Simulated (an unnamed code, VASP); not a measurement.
## One calculation of GaGe3, two programs

File INCAR:

```
SYSTEM = GaGe3
ALGO = Normal
EDIFF = 1E-6
ENCUT = 520
GGA = PE
ISIF = 2
ISMEAR = -1
LASPH = .TRUE.
LCHARG = .FALSE.
LREAL = .FALSE.
LWAVE = .FALSE.
NBANDS = 65
NELM = 100
PREC = Accurate
SIGMA = 0.05
```

The input KPOINTS:

```
k-points
0
G
  5 5 5
  0 0 0
```

Contents of POSCAR:

```
GaGe3
1.0
    5.8628580331      0.0000000000      0.0000000000
   -2.9314290165      5.0773839954      0.0000000000
    0.0000000000      0.0000000000      4.9321690372
Ge Ga
6 2
Direct
    0.1635615050      0.3271230100      0.2500000000
    0.1635615050      0.8364384950      0.2500000000
    0.6728769900      0.8364384950      0.2500000000
    0.8364384950      0.6728769900      0.7500000000
    0.8364384950      0.1635615050      0.7500000000
    0.3271230100      0.1635615050      0.7500000000
    0.3333333333      0.6666666667      0.7500000000
    0.6666666667      0.3333333333      0.2500000000
```

input.yaml

```yaml
crystal:
  lattice:
    - [5.8628580331, 0.0, 0.0]
    - [-2.9314290165, 5.0773839954, 0.0]
    - [0.0, 0.0, 4.9321690372]
  atoms:
    - { symbol: Ge, position: [0.163561505, 0.32712301, 0.25] }
    - { symbol: Ge, position: [0.163561505, 0.836438495, 0.25] }
    - { symbol: Ge, position: [0.67287699, 0.836438495, 0.25] }
    - { symbol: Ge, position: [0.836438495, 0.67287699, 0.75] }
    - { symbol: Ge, position: [0.836438495, 0.163561505, 0.75] }
    - { symbol: Ge, position: [0.32712301, 0.163561505, 0.75] }
    - { symbol: Ga, position: [0.3333333333, 0.6666666667, 0.75] }
    - { symbol: Ga, position: [0.6666666667, 0.3333333333, 0.25] }
hamiltonian:
  xc: pbe
  pseudopotentials: { kind: paw }
kpoints:
  mp_grid: { grid: [5, 5, 5] }
scf:
  occupations: { method: fermi_dirac, width: 0.05 }
output:
  forces: true
  stress: true
  eigenvalues: true
```

Alike in both runs: task single point; functional PBE; k mesh 5 × 5 × 5; occupations fermi-dirac, width 0.05 eV; no spin polarisation.

|  | VASP | unnamed code |
| --- | --- | --- |
| version | VASP 6.6.1 | unnamed code |
| potentials or method | VASP PAW PBE potentials, release 64 (Ge_d, Ga_d) | unnamed-code PAW |
| plane-wave cutoff (eV) | 520 | 420 |
| valence electrons in the cell | 110 | 110 |

|  | VASP | unnamed code | unnamed code less VASP |
| --- | --- | --- | --- |
| gap on the k mesh at the Fermi level (eV) | none | none | - |
| pressure (GPa) | 3.4 | 3.3 | -0.02 |
| traceless stress, the component that is largest in VASP (GPa) | -0.21 | -0.20 | +0.009 |
| rms of the force components (eV/Å) | 0.135 | 0.134 | -0.0008 |

Atom by atom the forces differ by 0.001 eV/Å (rms over components). A gap of «none» marks a metal or a gap that the smearing closes. The functional is the same, so the differences come from potentials, cutoffs and numerics.

Cost of the runs:

- unnamed code: 2 s of wall time on 4 threads of an Arm Neoverse V2, started by `dft run input.yaml --threads 4 --pin off --max-ram 10240MiB --backend cpu --events-out ev --progress --plain --runs-dir out`.

Each time is that of a single run on a shared host, so it is rough. A time includes anything else that the run computed. The unnamed code was a development build.
